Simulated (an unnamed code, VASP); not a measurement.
# One calculation of SbPd3, two programs

```
Sb Pd
1.0
    -0.02524    3.07902    3.34981
     3.16089   -0.00286    3.32744
     3.15620    3.05196    0.00182
Sb Pd
1 3
Direct
  0.49956 0.49786 0.50254
  0.74797 0.74991 0.74552
  0.24591 0.25513 0.24910
  0.99762 0.00511 0.99800
```

Alike in both runs: task single point; functional LDA; k mesh 4 × 4 × 4; occupations fermi-dirac, width 0.1 eV; no spin polarisation.

|  | VASP | unnamed code |
| --- | --- | --- |
| version | VASP 6.6.1 | unnamed code |
| potentials or method | VASP PAW LDA potentials, release 64 (Sb, Pd), cutoff 520 eV | plane waves, PAW |
| valence electrons in the cell | 35 | 69 |

|  | VASP | unnamed code | unnamed code less VASP |
| --- | --- | --- | --- |
| pressure (GPa) | -6.3 | -6.5 | -0.29 |
| traceless stress, the component that is largest in VASP (GPa) | 0.62 | 0.61 | -0.007 |
| rms of the force components (eV/Å) | 0.063 | 0.063 | -0.0005 |

LDA's correlation is that of Perdew and Zunger in VASP and of Perdew and Wang (1992) in the unnamed code. Atom by atom the forces differ by 0.001 eV/Å (rms over components). VASP's potentials hold 35 valence electrons a cell and the unnamed code's 69, so a difference there can come from the potentials and not from the codes. The unnamed code's warnings: stress scf threshold loose.

The k mesh is coarse, so the values compare programs but aren't converged. Neither program's run includes spin-orbit coupling.
